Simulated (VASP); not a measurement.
# SbAsN2 (P4/mmm) in VASP: notebook

SbAsN2 is run at these levels: PBE; tasks: single point.

Everything below comes from runs of VASP 6.6.1. Logs are shortened: lines on timing, memory, paths and dates and some standing lists are left out, and cuts for length are marked.

### 1 The cell of the first run

The structure is tetragonal, space group P4/mmm (No. 123). The conventional cell has a = 4.191 Å, b = 4.191 Å, c = 3.737 Å, α = 90.00°, β = 90.00°, γ = 90.00°. Within 3.8 Å of Sb (site symmetry 4/mmm) lie 8 N at 2.81 Å and 4 As at 2.96 Å and 2 Sb at 3.74 Å. Within 3.8 Å of As (site symmetry 4/mmm) lie 8 N at 2.81 Å and 4 Sb at 2.96 Å and 2 As at 3.74 Å. N (site symmetry mmm) has 4 Sb at 2.81 Å and 4 As at 2.81 Å and 6 N at 2.96 to 3.74 Å within 3.8 Å.

The cell was generated, and may not be a known phase.

### 2 Single point, PBE

The input, INCAR:

```
SYSTEM = SbAsN2
PREC     = Accurate       ! precision mode
ENCUT    = 600            ! plane-wave cutoff, eV
EDIFF    = 1E-6           ! SCF threshold, eV
ISMEAR   = 0              ! smearing method
SIGMA    = 0.1            ! smearing width, eV
LREAL    = .FALSE.        ! projectors in reciprocal space
LASPH    = .TRUE.         ! aspherical terms in the spheres
NELM     = 120            ! most SCF steps
ALGO     = Normal         ! electronic algorithm
ISIF     = 2              ! what is computed and relaxed
LWAVE    = .FALSE.        ! write WAVECAR
LCHARG   = .FALSE.        ! write CHGCAR
GGA      = PE             ! functional
NBANDS   = 18             ! bands
GGA_COMPAT= .FALSE.
```

The input, KPOINTS:

```
regular mesh
0
G
  4 4 6
  0 0 0
```

The input, POSCAR:

```
SbAsN2
1.0
    4.1910316200      0.0000000000      0.0000000000
    0.0000000000      4.1910316200      0.0000000000
    0.0000000000      0.0000000000      3.7368544000
Sb As N
1 1 2
Direct
    0.0000000000      0.0000000000      0.0000000000
    0.5000000000      0.5000000000      0.0000000000
    0.5000000000      0.0000000000      0.5000000000
    0.0000000000      0.5000000000      0.5000000000
```

Potentials or basis: VASP PAW PBE potentials, release 64 (Sb, As, N).

On the command line:

```sh
$ cat potpaw_PBE.64/Sb/POTCAR potpaw_PBE.64/As/POTCAR potpaw_PBE.64/N/POTCAR > POTCAR
$ mpirun -np 1 vasp_std > vasp.out
```

OUTCAR:

```text
SYSTEM = SbAsN2
   PREC = Accurate
   ENCUT = 600
   EDIFF = 1E-6
   ISMEAR = 0
   LREAL = .FALSE.
   LASPH = .TRUE.
   NELM = 120
   ISIF = 2
   GGA = PE

 ion  position               nearest neighbor table
   1  0.000  0.000  0.000-   2 2.96   2 2.96   2 2.96   2 2.96
   2  0.500  0.500  0.000-   1 2.96   1 2.96   1 2.96   1 2.96
   3  0.500  0.000  0.500-
   4  0.000  0.500  0.500-

  LATTYP: Found a simple tetragonal cell.
 ALAT       =     4.1910316200
 C/A-ratio  =     0.8916311636

  Lattice vectors:

 A1 = (   4.1910316200,   0.0000000000,   0.0000000000)
 A2 = (   0.0000000000,   4.1910316200,   0.0000000000)
 A3 = (   0.0000000000,   0.0000000000,   3.7368544000)

Analysis of symmetry for initial positions (statically):
=====================================================================
 Subroutine PRICEL returns:
 Original cell was already a primitive cell.

 Routine SETGRP: Setting up the symmetry group for a
 simple tetragonal supercell.

 Subroutine GETGRP returns: Found 16 space group operations
 (whereof 16 operations were pure point group operations)
 out of a pool of 16 trial point group operations.

The static configuration has the point symmetry D_4h.

Analysis of symmetry for dynamics (positions and initial velocities):
=====================================================================
 Subroutine PRICEL returns:
 Original cell was already a primitive cell.

 Routine SETGRP: Setting up the symmetry group for a
 simple tetragonal supercell.

 Subroutine GETGRP returns: Found 16 space group operations
 (whereof 16 operations were pure point group operations)
 out of a pool of 16 trial point group operations.

The dynamic configuration has the point symmetry D_4h.

 Subroutine INISYM returns: Found 16 space group operations
 (whereof 16 operations are pure point group operations),
 and found     1 'primitive' translations

----------------------------------------------------------------------------------------

                                     Primitive cell

  volume of cell :      65.6369

  direct lattice vectors                    reciprocal lattice vectors
     4.191031620  0.000000000  0.000000000     0.238604738  0.000000000  0.000000000
     0.000000000  4.191031620  0.000000000     0.000000000  0.238604738  0.000000000
     0.000000000  0.000000000  3.736854400     0.000000000  0.000000000  0.267604753

  length of vectors
     4.191031620  4.191031620  3.736854400     0.238604738  0.238604738  0.267604753

  position of ions in fractional coordinates (direct lattice)
     0.000000000  0.000000000  0.000000000
     0.500000000  0.500000000  0.000000000
     0.500000000  0.000000000  0.500000000
     0.000000000  0.500000000  0.500000000

  ion indices of the primitive-cell ions
   primitive index   ion index
                 1           1
                 2           2
                 3           3
                 4           4

----------------------------------------------------------------------------------------

 KPOINTS: regular mesh

Automatic generation of k-mesh.
 Grid dimensions read from file:
 generate k-points for:    4    4    6

 Generating k-lattice:

  Cartesian coordinates                     Fractional coordinates (reciprocal lattice)
     0.059651184  0.000000000  0.000000000     0.250000000  0.000000000  0.000000000
     0.000000000  0.059651184  0.000000000     0.000000000  0.250000000  0.000000000
     0.000000000  0.000000000  0.044600792     0.000000000  0.000000000  0.166666667

  Length of vectors
     0.059651184  0.059651184  0.044600792

  Shift w.r.t. Gamma in fractional coordinates (k-lattice)
     0.000000000  0.000000000  0.000000000

 Subroutine IBZKPT returns following result:
 ===========================================

 Found     24 irreducible k-points:

 Following reciprocal coordinates:
            Coordinates               Weight
  0.000000  0.000000  0.000000      1.000000
  0.250000  0.000000  0.000000      4.000000
  0.500000  0.000000  0.000000      2.000000
  0.250000  0.250000  0.000000      4.000000
  0.500000  0.250000  0.000000      4.000000
  0.500000  0.500000  0.000000      1.000000
[... 16 lines left out ...]
  0.500000  0.250000  0.500000      4.000000
  0.500000  0.500000  0.500000      1.000000
   k-points           NKPTS =     24   k-points in BZ     NKDIM =     24   number of bands    NBANDS=     18
   number of dos      NEDOS =    301   number of ions     NIONS =      4
   total plane-waves  NPLWV =  38880
   dimension x,y,z NGX =    36 NGY =   36 NGZ =   30
   dimension x,y,z NGXF=    72 NGYF=   72 NGZF=   60
   ions per type =               1   1   2
   NGX,Y,Z   is equivalent  to a cutoff of  14.28, 14.28, 13.35 a.u.
   NGXF,Y,Z  is equivalent  to a cutoff of  28.56, 28.56, 26.69 a.u.
 SYSTEM =  SbAsN2
   PREC   = accura    normal or accurate (medium, high low for compatibility)
   ISTART =      0    job   : 0-new  1-cont  2-samecut
   ICHARG =      2    charge: 1-file 2-atom 10-const
   ISPIN  =      1    spin polarized calculation?
   LNONCOLLINEAR =      F non collinear calculations
   LSORBIT =      F    spin-orbit coupling
   LASPH  =      T    aspherical Exc in radial PAW
   ENCUT  =  600.0 eV  44.10 Ry    6.64 a.u.   8.37  8.37  7.46*2*pi/ulx,y,z
   NELM   =    120;   NELMIN=  2; NELMDL= -5     # of ELM steps
   EDIFF  = 0.1E-05   stopping-criterion for ELM
   LREAL  =      F    real-space projection
   EDIFFG = 0.1E-04   stopping-criterion for IOM
   NSW    =      0    number of steps for IOM
   IBRION =     -1    ionic relax: 0-MD 1-quasi-New 2-CG
   NFREE  =      0    steps in history (QN), initial steepest desc. (CG)
   ISIF   =      2    stress and relaxation
   ISYM   =      2    0-nonsym 1-usesym 2-fastsym
   POTIM  = 0.5000    time-step for ionic-motion
   TEBEG  =    0.0;   TEEND  =   0.0 temperature during run
   PSTRESS=    0.0 pullay stress
   NELECT =      20.0000    total number of electrons
   NUPDOWN=      -1.0000    fix difference up-down
   EMIN   =  10.00;   EMAX   =-10.00  energy-range for DOS
   EFERMI =   0.00;   METHOD = LEGACY
   ISMEAR =     0;   SIGMA  =   0.10  broadening in eV -4-tet -1-fermi 0-gaus
   EFERMI_NEDOS =   21; number of points for ismear=-14 and -15
   IALGO  =     38    algorithm
   IMIX   =      4    mixing-type and parameters
     AMIX     =   0.40;   BMIX     =  1.00
     AMIX_MAG =   1.60;   BMIX_MAG =  1.00
  volume/ion in A,a.u.               =      16.41       110.73
  Fermi-wavevector in a.u.,A,eV,Ry     =   1.101629  2.081778 16.511855  1.213587
  Thomas-Fermi vector in A             =   2.238060
   LORBIT       =      0    0 simple, 1 ext, 2 COOP (PROOUT), +10 PAW based schemes
   GGA     = PE    functional components
   LHFCALC =     F    Hartree Fock is set to
   AEXX    =    0.0000 exact exchange contribution
   IVDW    =     0    specifies the selected vdW correction
   LEPSILON=     F    determine dielectric tensor
   LRPA    =     F    only Hartree local field effects (RPA)
 non-spin polarized calculation
 Gauss-broadening in eV      SIGMA  =   0.10
  energy-cutoff  :      600.00
  volume of cell :       65.64
 maximum number of plane-waves:      2211
 NGX is ok and might be reduce to    36
   NGX = 17   NGY = 17   NGZ = 15

 number of electron      20.0000001 magnetization

 Free energy of the ion-electron system (eV)
  ---------------------------------------------------
  ext. energy  EPLUGINS =         0.00000000
  ---------------------------------------------------
  free energy    TOTEN  =       -17.60254101 eV

  energy without entropy =      -17.59137350  energy(sigma->0) =      -17.59695726

 E-fermi :   5.8921     XC(G=0): -10.6104

 val. band max:        5.8626927979   @ k =   0.2500   0.0000   0.3333
 cond. band min:       5.9168752174   @ k =   0.0000   0.0000   0.5000
 fundamental gap:      0.0541824195
 Fermi energy:         5.8921340659

 k-point     1 :       0.0000    0.0000    0.0000
  band No.  band energies     occupation
      1      -9.2794      2.00000
      2      -6.0977      2.00000
      3      -3.6316      2.00000
      4      -1.0846      2.00000
      5       0.9358      2.00000
      6       0.9358      2.00000
[... 10 lines left out ...]
     17      11.7397      0.00000
     18      12.2470      0.00000

 k-point     2 :       0.2500    0.0000    0.0000
  band No.  band energies     occupation
      1      -8.8712      2.00000
      2      -6.5255      2.00000
      3      -3.8478      2.00000
      4      -2.2122      2.00000
      5       1.4156      2.00000
      6       2.4968      2.00000
[... 10 lines left out ...]
     17      13.2963      0.00000
     18      13.9008      0.00000

 k-point     3 :       0.5000    0.0000    0.0000
  band No.  band energies     occupation
      1      -7.8446      2.00000
      2      -7.6720      2.00000
      3      -4.0352      2.00000
      4      -2.6026      2.00000
      5       2.6610      2.00000
      6       2.8218      2.00000
[... 10 lines left out ...]
     17      16.0190      0.00000
     18      16.1930      0.00000

 k-point     4 :       0.2500    0.2500    0.0000
  band No.  band energies     occupation
      1      -8.4833      2.00000
      2      -6.6410      2.00000
      3      -4.2736      2.00000
      4      -2.8316      2.00000
      5       1.9732      2.00000
      6       2.9089      2.00000
[... 375 lines left out ...]
      4      -2.4554      2.00000
      5       0.6721      2.00000
      6       1.7141      2.00000
[... 10 lines left out ...]
     17      15.6363      0.00000
     18      16.6798      0.00000

 k-point    23 :       0.5000    0.2500    0.5000
  band No.  band energies     occupation
      1      -6.7127      2.00000
      2      -6.6889      2.00000
      3      -4.9578      2.00000
      4      -3.3564      2.00000
      5       1.0077      2.00000
      6       1.4508      2.00000
[... 10 lines left out ...]
     17      16.0028      0.00000
     18      16.0882      0.00000

 k-point    24 :       0.5000    0.5000    0.5000
  band No.  band energies     occupation
      1      -6.6050      2.00000
      2      -6.6050      2.00000
      3      -4.5602      2.00000
      4      -2.5746      2.00000
      5      -0.2999      2.00000
      6      -0.2999      2.00000
[... 10 lines left out ...]
     17      14.9734      0.00000
     18      14.9734      0.00000

------------------------ aborting loop because EDIFF is reached ----------------------------------------

  FORCE on cell =-STRESS in cart. coord.  units (eV):
  Direction    XX          YY          ZZ          XY          YZ          ZX
  --------------------------------------------------------------------------------------
  -------------------------------------------------------------------------------------
  Total       -3.2346000     -3.2346000    -12.2773521      0.0000000      0.0000000     -0.0000000
  in kB      -78.9556316    -78.9556316   -299.6865438      0.0000000      0.0000000     -0.0000000
  external PRESSURE =    -152.5326023 kB  Pullay stress =       0.0000000 kB

 VOLUME and BASIS-vectors are now :
 -----------------------------------------------------------------------------
  energy-cutoff  :      600.00
  volume of cell :       65.64
      direct lattice vectors                 reciprocal lattice vectors
     4.191031620  0.000000000  0.000000000     0.238604738  0.000000000  0.000000000
     0.000000000  4.191031620  0.000000000     0.000000000  0.238604738  0.000000000
     0.000000000  0.000000000  3.736854400     0.000000000  0.000000000  0.267604753

 POSITION                                       TOTAL-FORCE (eV/Angst)
 -----------------------------------------------------------------------------------
      0.00000      0.00000      0.00000         0.000000      0.000000      0.000000
      2.09552      2.09552      0.00000         0.000000      0.000000      0.000000
      2.09552      0.00000      1.86843         0.000000      0.000000      0.000000
      0.00000      2.09552      1.86843         0.000000      0.000000      0.000000
 -----------------------------------------------------------------------------------
    total drift:                                0.000000      0.000000      0.000000

  FREE ENERGIE OF THE ION-ELECTRON SYSTEM (eV)
  ---------------------------------------------------
  free  energy   TOTEN  =       -17.6025410122 eV

  energy  without entropy=      -17.5913735012  energy(sigma->0) =      -17.59695726
```

It used 29 s of CPU time on 1 thread of Intel Xeon 8481C (shared host).

Results:

| Item | Value |
| --- | --- |
| Free energy | -17.6025 eV |
| Pressure | -15.3 GPa |
| Band gap on the k mesh | zero (bands 10 and 11 overlap by 1.54 eV) |

Levels at points of the mesh, in eV from the Fermi level:
```csv
k point,band 6,band 7,band 8,band 9,band 10,band 11,band 12,band 13,band 14,band 15
"(0.00, 0.00, 0.00)",-4.96,-3.82,-0.82,-0.65,-0.65,1.14,1.14,2.75,4.69,5.57
"(0.50, 0.00, 0.00)",-3.07,-2.31,-2.21,-0.88,-0.72,0.78,0.85,1.93,2.09,2.84
"(0.50, 0.50, 0.00)",-3.25,-1.48,-1.48,-1.25,-0.43,0.29,0.34,0.44,1.79,5.58
"(0.00, 0.00, 0.50)",-2.88,-2.47,-2.47,-2.17,-0.55,0.02,0.02,0.15,0.40,4.18
"(0.50, 0.00, 0.50)",-3.25,-2.61,-1.75,-1.41,-1.35,-1.07,-0.03,2.52,2.56,3.33
"(0.50, 0.50, 0.50)",-6.19,-5.15,-4.99,0.35,0.47,2.03,2.03,3.44,4.62,6.22
```

Caveat: the k points lie up to 0.37 Å⁻¹ apart, too coarse for converged energies and pressures of a metal; spin-orbit coupling is left out, which moves the levels of the heavy elements.

(Part 1 of 2 ends here.)

The gap in the log of VASP goes by the Fermi energy; the results here count the filled bands.